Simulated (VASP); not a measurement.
# Zr3N2 (R-3c) in VASP: further runs

Zr3N2 is run at these levels: PBEsol; tasks: single point.

All numbers are computed with VASP 6.6.1; they aren't measurements. Logs are shortened: lines on timing, memory, paths and dates and some standing lists are left out, and cuts for length are marked.

## 1. The cell of the first run

The structure is trigonal, space group R-3c (No. 167). Conventional cell: a = 5.375 Å, b = 5.375 Å, c = 14.958 Å, α = 90.00°, β = 90.00°, γ = 120.00°. Within 2.9 Å of Zr (site symmetry 2) lie 4 N at 2.15 to 2.20 Å. Within 2.9 Å of N (site symmetry 3) lie 6 Zr at 2.15 to 2.20 Å and 1 N at 2.63 Å.

## 2. Single point, PBEsol (equal strain along all axes, cell held: -4.0 %, then relaxed in part)

File INCAR:

```
SYSTEM = Zr3N2
ALGO = Fast
EDIFF = 1E-6
ENCUT = 520
GGA = PS
ISIF = 2
ISMEAR = 0
LASPH = .True.
LCHARG = .True.
LELF = .True.
LREAL = .False.
LVHAR = .True.
LWAVE = .False.
NBANDS = 57
NELM = 100
PREC = Accurate
SIGMA = 0.1
```

File KPOINTS:

```
k-points
0
Gamma
  12 12 12
  0 0 0
```

File POSCAR:

```
Zr3N2
1.0
    2.6874904686      1.5516233455      4.9859239577
   -2.6874904686      1.5516233455      4.9859239577
    0.0000000000     -3.1032466909      4.9859239577
Zr N
6 4
Direct
    0.4213052698      0.0786947302      0.7500000000
    0.0786947302      0.7500000000      0.4213052698
    0.7500000000      0.4213052698      0.0786947302
    0.2500000000      0.5786947302      0.9213052698
    0.9213052698      0.2500000000      0.5786947302
    0.5786947302      0.9213052698      0.2500000000
    0.3379195353      0.3379195353      0.3379195353
    0.1620804647      0.1620804647      0.1620804647
    0.8379195353      0.8379195353      0.8379195353
    0.6620804647      0.6620804647      0.6620804647
```

Potentials or basis: VASP PAW PBE potentials, release 64 (Zr_sv, N).

The run is started by

```
$ cat potpaw_PBE.64/Zr_sv/POTCAR potpaw_PBE.64/N/POTCAR > POTCAR
$ mpirun -np 1 vasp_std > vasp.out
```

OUTCAR:

```text
SYSTEM = Zr3N2
   EDIFF = 1E-6
   ENCUT = 520
   GGA = PS
   ISIF = 2
   ISMEAR = 0
   LASPH = .True.
   LREAL = .False.
   NELM = 100
   PREC = Accurate

 ion  position               nearest neighbor table
   1  0.421  0.079  0.750-   7 2.15   8 2.15   9 2.20  10 2.20   6 3.06   6 3.06   2 3.06   3 3.06
                             5 3.08   4 3.08   4 3.08   5 3.08   2 3.13   3 3.13   3 3.13   2 3.13
   2  0.079  0.750  0.421-   8 2.15   7 2.15   9 2.20  10 2.20   5 3.06   5 3.06   3 3.06   1 3.06
                             4 3.08   4 3.08   6 3.08   6 3.08   1 3.13   3 3.13   3 3.13   1 3.13
   3  0.750  0.421  0.079-   7 2.15   8 2.15  10 2.20   9 2.20   4 3.06   4 3.06   2 3.06   1 3.06
                             5 3.08   5 3.08   6 3.08   6 3.08   1 3.13   2 3.13   2 3.13   1 3.13
   4  0.250  0.579  0.921-  10 2.15   9 2.15   7 2.20   8 2.20   3 3.06   3 3.06   5 3.06   6 3.06
                             2 3.08   2 3.08   1 3.08   1 3.08   6 3.13   5 3.13   5 3.13   6 3.13
   5  0.921  0.250  0.579-   9 2.15  10 2.15   8 2.20   7 2.20   2 3.06   2 3.06   4 3.06   6 3.06
                             3 3.08   3 3.08   1 3.08   1 3.08   6 3.13   4 3.13   4 3.13   6 3.13
   6  0.579  0.921  0.250-   9 2.15  10 2.15   7 2.20   8 2.20   1 3.06   1 3.06   4 3.06   5 3.06
                             2 3.08   3 3.08   2 3.08   3 3.08   5 3.13   4 3.13   4 3.13   5 3.13
   7  0.338  0.338  0.338-   1 2.15   3 2.15   2 2.15   4 2.20   5 2.20   6 2.20
   8  0.162  0.162  0.162-   1 2.15   2 2.15   3 2.15   5 2.20   4 2.20   6 2.20
   9  0.838  0.838  0.838-   6 2.15   5 2.15   4 2.15   2 2.20   3 2.20   1 2.20
  10  0.662  0.662  0.662-   6 2.15   4 2.15   5 2.15   3 2.20   2 2.20   1 2.20

  LATTYP: Found a trigonal (rhomboedric) cell.
 ALAT       =     5.8727827933
 COS(alpha) =     0.5811717340

  Lattice vectors:

 A1 = (   2.6874904686,   1.5516233455,   4.9859239577)
 A2 = (  -2.6874904686,   1.5516233455,   4.9859239577)
 A3 = (   0.0000000000,  -3.1032466909,   4.9859239577)

Analysis of symmetry for initial positions (statically):
=====================================================================
 Subroutine PRICEL returns:
 Original cell was already a primitive cell.

 Routine SETGRP: Setting up the symmetry group for a
 trigonal (rhombohedral) supercell.

 Subroutine GETGRP returns: Found 12 space group operations
 (whereof  6 operations were pure point group operations)
 out of a pool of 12 trial point group operations.

The static configuration has the point symmetry S_6 .
 The point group associated with its full space group is D_3d.

Analysis of symmetry for dynamics (positions and initial velocities):
=====================================================================
 Subroutine PRICEL returns:
 Original cell was already a primitive cell.

 Routine SETGRP: Setting up the symmetry group for a
 trigonal (rhombohedral) supercell.

 Subroutine GETGRP returns: Found 12 space group operations
 (whereof  6 operations were pure point group operations)
 out of a pool of 12 trial point group operations.

The dynamic configuration has the point symmetry S_6 .
 The point group associated with its full space group is D_3d.

 Subroutine INISYM returns: Found 12 space group operations
 (whereof  6 operations are pure point group operations),
 and found     1 'primitive' translations

----------------------------------------------------------------------------------------

                                     Primitive cell

  volume of cell :     124.7470

  direct lattice vectors                    reciprocal lattice vectors
     2.687490469  1.551623345  4.985923958     0.186047171  0.107414385  0.066854877
    -2.687490469  1.551623345  4.985923958    -0.186047171  0.107414385  0.066854877
     0.000000000 -3.103246691  4.985923958     0.000000000 -0.214828769  0.066854877

  length of vectors
     5.872782793  5.872782793  5.872782793     0.224991054  0.224991054  0.224991054

  position of ions in fractional coordinates (direct lattice)
     0.421305270  0.078694730  0.750000000
     0.078694730  0.750000000  0.421305270
     0.750000000  0.421305270  0.078694730
     0.250000000  0.578694730  0.921305270
     0.921305270  0.250000000  0.578694730
     0.578694730  0.921305270  0.250000000
     0.337919535  0.337919535  0.337919535
     0.162080465  0.162080465  0.162080465
     0.837919535  0.837919535  0.837919535
     0.662080465  0.662080465  0.662080465

  ion indices of the primitive-cell ions
   primitive index   ion index
                 1           1
                 2           2
                 3           3
                 4           4
                 5           5
                 6           6
                 7           7
                 8           8
                 9           9
                10          10

----------------------------------------------------------------------------------------

 KPOINTS: k-points

Automatic generation of k-mesh.
 Grid dimensions read from file:
 generate k-points for:   12   12   12

 Generating k-lattice:

  Cartesian coordinates                     Fractional coordinates (reciprocal lattice)
     0.015503931  0.008951199  0.005571240     0.083333333  0.000000000  0.000000000
    -0.015503931  0.008951199  0.005571240     0.000000000  0.083333333  0.000000000
     0.000000000 -0.017902397  0.005571240     0.000000000  0.000000000  0.083333333

  Length of vectors
     0.018749255  0.018749255  0.018749255

  Shift w.r.t. Gamma in fractional coordinates (k-lattice)
     0.000000000  0.000000000  0.000000000

 Subroutine IBZKPT returns following result:
 ===========================================

 Found    189 irreducible k-points:

 Following reciprocal coordinates:
            Coordinates               Weight
  0.000000  0.000000  0.000000      1.000000
  0.083333  0.000000  0.000000      6.000000
  0.166667 -0.000000 -0.000000      6.000000
  0.250000 -0.000000  0.000000      6.000000
  0.333333  0.000000  0.000000      6.000000
  0.416667 -0.000000  0.000000      6.000000
[... 16 lines left out ...]
  0.500000  0.166667  0.000000     12.000000
 -0.416667  0.166667 -0.000000     12.000000
 [... further k-points ...]
   k-points           NKPTS =    189   k-points in BZ     NKDIM =    189   number of bands    NBANDS=     57
   number of dos      NEDOS =    301   number of ions     NIONS =     10
   total plane-waves  NPLWV = 110592
   dimension x,y,z NGX =    48 NGY =   48 NGZ =   48
   dimension x,y,z NGXF=    96 NGYF=   96 NGZF=   96
   ions per type =               6   4
   NGX,Y,Z   is equivalent  to a cutoff of  13.59, 13.59, 13.59 a.u.
   NGXF,Y,Z  is equivalent  to a cutoff of  27.18, 27.18, 27.18 a.u.
 SYSTEM =  Zr3N2
   PREC   = accura    normal or accurate (medium, high low for compatibility)
   ISTART =      0    job   : 0-new  1-cont  2-samecut
   ICHARG =      2    charge: 1-file 2-atom 10-const
   ISPIN  =      1    spin polarized calculation?
   LNONCOLLINEAR =      F non collinear calculations
   LSORBIT =      F    spin-orbit coupling
   LASPH  =      T    aspherical Exc in radial PAW
   ENCUT  =  520.0 eV  38.22 Ry    6.18 a.u.  10.92 10.92 10.92*2*pi/ulx,y,z
   NELM   =    100;   NELMIN=  2; NELMDL= -5     # of ELM steps
   EDIFF  = 0.1E-05   stopping-criterion for ELM
   LREAL  =      F    real-space projection
   EDIFFG = 0.1E-04   stopping-criterion for IOM
   NSW    =      0    number of steps for IOM
   IBRION =     -1    ionic relax: 0-MD 1-quasi-New 2-CG
   NFREE  =      0    steps in history (QN), initial steepest desc. (CG)
   ISIF   =      2    stress and relaxation
   ISYM   =      2    0-nonsym 1-usesym 2-fastsym
   POTIM  = 0.5000    time-step for ionic-motion
   TEBEG  =    0.0;   TEEND  =   0.0 temperature during run
   PSTRESS=    0.0 pullay stress
   NELECT =      92.0000    total number of electrons
   NUPDOWN=      -1.0000    fix difference up-down
   EMIN   =  10.00;   EMAX   =-10.00  energy-range for DOS
   EFERMI =   0.00;   METHOD = LEGACY
   ISMEAR =     0;   SIGMA  =   0.10  broadening in eV -4-tet -1-fermi 0-gaus
   EFERMI_NEDOS =   21; number of points for ismear=-14 and -15
   IALGO  =     68    algorithm
   IMIX   =      4    mixing-type and parameters
     AMIX     =   0.40;   BMIX     =  1.00
     AMIX_MAG =   1.60;   BMIX_MAG =  1.00
  volume/ion in A,a.u.               =      12.47        84.18
  Fermi-wavevector in a.u.,A,eV,Ry     =   1.479088  2.795071 29.765490  2.187702
  Thomas-Fermi vector in A             =   2.593289
   LORBIT       =      0    0 simple, 1 ext, 2 COOP (PROOUT), +10 PAW based schemes
   GGA     = PS    functional components
   LHFCALC =     F    Hartree Fock is set to
   AEXX    =    0.0000 exact exchange contribution
   IVDW    =     0    specifies the selected vdW correction
   LEPSILON=     F    determine dielectric tensor
   LRPA    =     F    only Hartree local field effects (RPA)
 non-spin polarized calculation
 RMM-DIIS sequential band-by-band and
 Gauss-broadening in eV      SIGMA  =   0.10
  energy-cutoff  :      520.00
  volume of cell :      124.75
 maximum number of plane-waves:      3381
 NGX is ok and might be reduce to    48

 number of electron      92.0000000 magnetization

 Free energy of the ion-electron system (eV)
  ---------------------------------------------------
  ext. energy  EPLUGINS =         0.00000000
  ---------------------------------------------------
  free energy    TOTEN  =      -103.19055970 eV

  energy without entropy =     -103.17138760  energy(sigma->0) =     -103.18097365

 E-fermi :  11.9357     XC(G=0): -12.8952

 val. band max:       11.9285653483   @ k =   0.5000   0.1667   0.0833
 cond. band min:      11.9382751125   @ k =  -0.2500   0.3333   0.0833
 fundamental gap:      0.0097097642
 Fermi energy:        11.9357211511

 k-point     1 :       0.0000    0.0000    0.0000
  band No.  band energies     occupation
      1     -36.2559      2.00000
      2     -35.9802      2.00000
      3     -35.9407      2.00000
      4     -35.9407      2.00000
      5     -35.9268      2.00000
      6     -35.9268      2.00000
[... 1429 lines left out ...]
     56      16.2524      0.00000
     57      16.6729      0.00000

 [... further k-points ...]

------------------------ aborting loop because EDIFF is reached ----------------------------------------

  FORCE on cell =-STRESS in cart. coord.  units (eV):
  Direction    XX          YY          ZZ          XY          YZ          ZX
  --------------------------------------------------------------------------------------
  -------------------------------------------------------------------------------------
  Total       26.1475972     26.1475972     26.1667234      0.0000000      0.0000000      0.0000000
  in kB      335.8243867    335.8243867    336.0700314      0.0000000      0.0000000      0.0000000
  external PRESSURE =     335.9062682 kB  Pullay stress =       0.0000000 kB

 VOLUME and BASIS-vectors are now :
 -----------------------------------------------------------------------------
  energy-cutoff  :      520.00
  volume of cell :      124.75
      direct lattice vectors                 reciprocal lattice vectors
     2.687490469  1.551623345  4.985923958     0.186047171  0.107414385  0.066854877
    -2.687490469  1.551623345  4.985923958    -0.186047171  0.107414385  0.066854877
     0.000000000 -3.103246691  4.985923958     0.000000000 -0.214828769  0.066854877

 POSITION                                       TOTAL-FORCE (eV/Angst)
 -----------------------------------------------------------------------------------
      0.92076     -1.55162      6.23240        -0.011692      0.000000     -0.000000
     -1.80413     -0.02159      6.23240         0.005846      0.010126      0.000000
      0.88336      1.57322      6.23240         0.005846     -0.010126      0.000000
     -0.88336     -1.57322      8.72537        -0.005846      0.010126      0.000000
      1.80413      0.02159      8.72537        -0.005846     -0.010126      0.000000
     -0.92076      1.55162      8.72537         0.011692     -0.000000      0.000000
      0.00000      0.00000      5.05452         0.000000     -0.000000     -0.002301
      0.00000      0.00000      2.42436         0.000000      0.000000      0.002301
      0.00000      0.00000     12.53341         0.000000     -0.000000     -0.002301
      0.00000      0.00000      9.90325         0.000000      0.000000      0.002301
 -----------------------------------------------------------------------------------
    total drift:                                0.000000     -0.000000      0.000000

  FREE ENERGIE OF THE ION-ELECTRON SYSTEM (eV)
  ---------------------------------------------------
  free  energy   TOTEN  =      -103.1905597050 eV

  energy  without entropy=     -103.1713876022  energy(sigma->0) =     -103.18097365
```

It took 2.1 h on 1 thread of Oxide Virtual Turin-like, shared host; peak memory 0.97 GiB.

Results:

```yaml
Free_energy: -103.1906 eV
Pressure: 33.6 GPa
Largest_force: 0.012 eV/Å
Band_gap_on_the_k_mesh: zero (bands 46 and 47 overlap by 0.82 eV)
```

Forces on the atoms (eV/Å):
```
Zr  -0.012  0.000  0.000
Zr   0.006  0.010  0.000
Zr   0.006 -0.010  0.000
Zr  -0.006  0.010  0.000
Zr  -0.006 -0.010  0.000
Zr   0.012  0.000  0.000
N    0.000  0.000 -0.002
N    0.000  0.000  0.002
N    0.000  0.000 -0.002
N    0.000  0.000  0.002
```

Caveat: the cell differs from its parent crystal (equal strain along all axes, cell held: -4.0 %, then relaxed in part); the cell stands under pressure; the PAW data sets were made with another functional, which shifts forces and pressure a little.

## 3. Single point, PBEsol (12.41 Å³/atom)

This run uses another cell than the first one, of 12.41 Å³/atom.

File INCAR:

```
SYSTEM = Zr3N2
  PREC = Accurate
  ENCUT = 520
  EDIFF = 1E-7
  ISMEAR = 0
  SIGMA = 0.1
  LREAL = .False.
  LASPH = .True.
  NELM = 100
  ALGO = Fast
  ISIF = 2
  LWAVE = .False.
  LCHARG = .False.
  GGA = PS
  NBANDS = 57
```

File KPOINTS:

```
Automatic mesh
0
Gamma
  12 12 12
  0 0 0
```

File POSCAR:

```
Zr3N2
1.0
    2.6824517294      1.5487142281      4.9778826891
   -2.6824517294      1.5487142281      4.9778826891
    0.0000000000     -3.0974284561      4.9778826891
Zr N
6 4
Direct
    0.4211247222      0.0788752778      0.7500000000
    0.0788752778      0.7500000000      0.4211247222
    0.7500000000      0.4211247222      0.0788752778
    0.2500000000      0.5788752778      0.9211247222
    0.9211247222      0.2500000000      0.5788752778
    0.5788752778      0.9211247222      0.2500000000
    0.3378793150      0.3378793150      0.3378793150
    0.1621206850      0.1621206850      0.1621206850
    0.8378793150      0.8378793150      0.8378793150
    0.6621206850      0.6621206850      0.6621206850
```

Potentials or basis: VASP PAW PBE potentials, release 64 (Zr_sv, N).

The run is started by

```
$ cat potpaw_PBE.64/Zr_sv/POTCAR potpaw_PBE.64/N/POTCAR > POTCAR
$ mpirun -np 1 vasp_std > vasp.out
```

Wall time 2.4 h (1 thread of Oxide Virtual Turin-like, shared host); peak memory 0.97 GiB.

Results (log left out):

| Item | Value |
| --- | --- |
| Free energy | -103.0462 eV |
| Pressure | 35.4 GPa |
| Largest force | 0.009 eV/Å |
| Band gap on the k mesh | zero (bands 46 and 47 overlap by 0.82 eV) |

Forces in eV/Å, atoms in the order of the input:
```
Zr  -0.009  0.000  0.000
Zr   0.005  0.008  0.000
Zr   0.005 -0.008  0.000
Zr  -0.005  0.008  0.000
Zr  -0.005 -0.008  0.000
Zr   0.009  0.000  0.000
N    0.000  0.000 -0.007
N    0.000  0.000  0.007
N    0.000  0.000 -0.007
N    0.000  0.000  0.007
```

Levels at points of the mesh, in eV from the Fermi level:
```tsv
k point	band 44	band 45	band 46	band 47	band 48	band 49
(0.00, 0.00, 0.00)	0.17	0.17	0.18	0.56	0.83	0.83
(0.50, 0.00, 0.00)	-1.39	-0.19	-0.19	0.56	0.56	2.07
(0.50, 0.50, 0.00)	-0.89	-0.75	-0.64	-0.44	1.37	1.54
(0.50, 0.50, 0.50)	-0.63	-0.63	-0.63	1.05	1.05	2.27
```

Caveat: the cell stands under pressure; the PAW data sets were made with another functional, which shifts forces and pressure a little.
